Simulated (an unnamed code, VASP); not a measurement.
## One calculation of TiN, two programs

```
Ti N
1.0
     0.00000    2.08644    2.08644
     2.08644    0.00000    2.08644
     2.08644    2.08644    0.00000
Ti N
1 1
Direct
  0.00000 0.00000 0.00000
  0.50000 0.50000 0.50000
```

Alike in both runs: functional LDA; k mesh 8 × 8 × 8; occupations gaussian, width 0.1 eV; no spin polarisation.

The unnamed code relaxed the structure, and its values are those at the end. VASP's run is a single point on that final structure, the one shown.

|  | VASP | unnamed code |
| --- | --- | --- |
| version | VASP 6.6.1 | unnamed code |
| potentials or method | VASP PAW LDA potentials, release 64 (Ti_sv, N_h) | scalar-relativistic, plane waves, PAW |
| plane-wave cutoff (eV) | 1330 | 420 |
| valence electrons in the cell | 17 | 17 |

The unnamed code gave:

| Property | Result |
| --- | --- |
| gap on the k mesh at the Fermi level (eV) | none |
| pressure (GPa) | 0.0 |

**Question.** Estimate VASP's values.

**Answer.** gap on the k mesh at the Fermi level (eV): none; pressure (GPa): 0.9.

The unnamed code warns that its potentials were made for another functional, while VASP's fit it. LDA's correlation is that of Perdew and Zunger in VASP and of Perdew and Wang (1992) in the unnamed code. A gap of «none» marks a metal or a gap that the smearing closes.

Time and hardware:

- unnamed code: 0.51 s of wall time on 4 threads of an AMD EPYC 9R45 (Zen 5), started by `dft run input.yaml --threads 4 --pin off --max-ram 10240MiB --backend cpu --events-out ev --progress --plain --runs-dir out`.

Each run was timed once on a host shared with other jobs, which can slow it. The unnamed code's time covers its whole relaxation, of 4 steps. The unnamed code was a development build. These times show the scale of the cost.
